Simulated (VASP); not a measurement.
Set up this calculation in VASP 6.6.1, as the native input.

| Item | Value |
| --- | --- |
| Task | single point |
| Functional | LDA |
| Potentials or basis | VASP PAW LDA potentials, release 64 (Ir_sv_GW) |
| Cutoff | 560 eV |
| k mesh | 8 × 8 × 8 |
| Occupations | gaussian, width 0.1 eV |
| Spin | no spin polarisation |
| Dipole correction | no |
| Further INCAR settings | ALGO = Normal; EDIFF = 1e-06; NBANDS = 14 |

The structure of Ir lies in POSCAR:

```
Ir
1.0
    0.0000000000      1.9150000000      1.9150000000
    1.9150000000      0.0000000000      1.9150000000
    1.9150000000      1.9150000000      0.0000000000
Ir
1
Direct
    0.0000000000      0.0000000000      0.0000000000
```

These files were run (other wordings do the same):

INCAR

```
SYSTEM = Ir
PREC = Accurate
ENCUT = 560
EDIFF = 1E-6
ISMEAR = 0
SIGMA = 0.1
LREAL = .False.
LASPH = .True.
NELM = 120
ALGO = Normal
ISIF = 2
LWAVE = .False.
LCHARG = .True.
GGA = CA
LELF = .True.
LVHAR = .True.
NBANDS = 14
GGA_COMPAT = .False.
```

KPOINTS

```
Automatic mesh
0
Gamma
  8 8 8
  0 0 0
```

Potentials or basis: VASP PAW LDA potentials, release 64 (Ir_sv_GW).

Run with:

```bash
$ cat potpaw_LDA.64/Ir_sv_GW/POTCAR > POTCAR
$ mpirun -np 1 vasp_std > vasp.out
```

It gave:

```
Pressure               : -4.8 GPa
Band gap on the k mesh : zero (an odd number of electrons rules out a gap without spin polarisation)
```

Caveat: the cell stands under tension; spin-orbit coupling is left out, which moves the levels of the heavy elements.

Run time: 7.8 s on 1 thread of AMD EPYC 7R13 Processor (Zen 3), on a shared host, peak memory 0.11 GiB.
